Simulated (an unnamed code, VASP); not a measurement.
SiO2 in VASP and in the unnamed code

```
Si O
1.0
     4.97090    0.00000    0.00000
     0.00000    4.97090    0.00000
     0.00000    0.00000    6.92780
Si O
4 8
Direct
  0.30547 0.30547 0.00000
  0.19453 0.80547 0.25000
  0.69453 0.69453 0.50000
  0.80547 0.19453 0.75000
  0.23646 0.11679 0.18522
  0.38321 0.73646 0.43522
  0.76354 0.88321 0.68522
  0.61679 0.26354 0.93522
  0.73646 0.38321 0.56478
  0.88321 0.76354 0.31478
  0.26354 0.61679 0.06478
  0.11679 0.23646 0.81478
```

Alike in both runs: task electric field gradients; functional r2SCAN; k mesh 5 × 5 × 4; occupations fermi-dirac, width 0.02 eV; no spin polarisation.

|  | VASP | unnamed code |
| --- | --- | --- |
| version | VASP 6.6.1 | unnamed code |
| potentials or method | VASP PAW PBE potentials, release 64 (Si, O) | plane-wave PAW, scalar-relativistic |
| plane-wave cutoff (eV) | 520 | 500 |
| valence electrons in the cell | 64 | 64 |

|  | VASP | unnamed code | unnamed code less VASP |
| --- | --- | --- | --- |
| gap on the k mesh at the Fermi level (eV) | 6.27 | 6.27 | 0.000 |
| pressure (GPa) | -3.3 | -3.8 | -0.44 |
| traceless stress, the component that is largest in VASP (GPa) | -0.53 | -0.51 | +0.025 |
| rms of the force components (eV/Å) | 0.140 | 0.146 | +0.0068 |
| size of Vzz on the site where it differs most (V/Å²) | 88.7 | 96.6 | +7.99 |

VASP's potentials were made for PBE, not for r2SCAN. Atom by atom the forces differ by 0.013 eV/Å (rms over components).

How long it took:

|  | VASP | unnamed code |
| --- | --- | --- |
| wall time | not given | 20 s |
| run on | 1 core | 1 thread |
| processor | Intel Xeon Platinum 8488C (Sapphire Rapids) | Intel Xeon Platinum 8488C (Sapphire Rapids) |
| launch command | `mpirun -np 1 vasp_std > vasp.out` | `dft run input.yaml --threads 1 --pin off --max-ram 3072MiB --backend cpu --events-out ev --progress --plain --runs-dir out` |

Each run was timed once on a shared host, so it is rough. A run may also have computed things that aren't shown. The unnamed code was a development build.
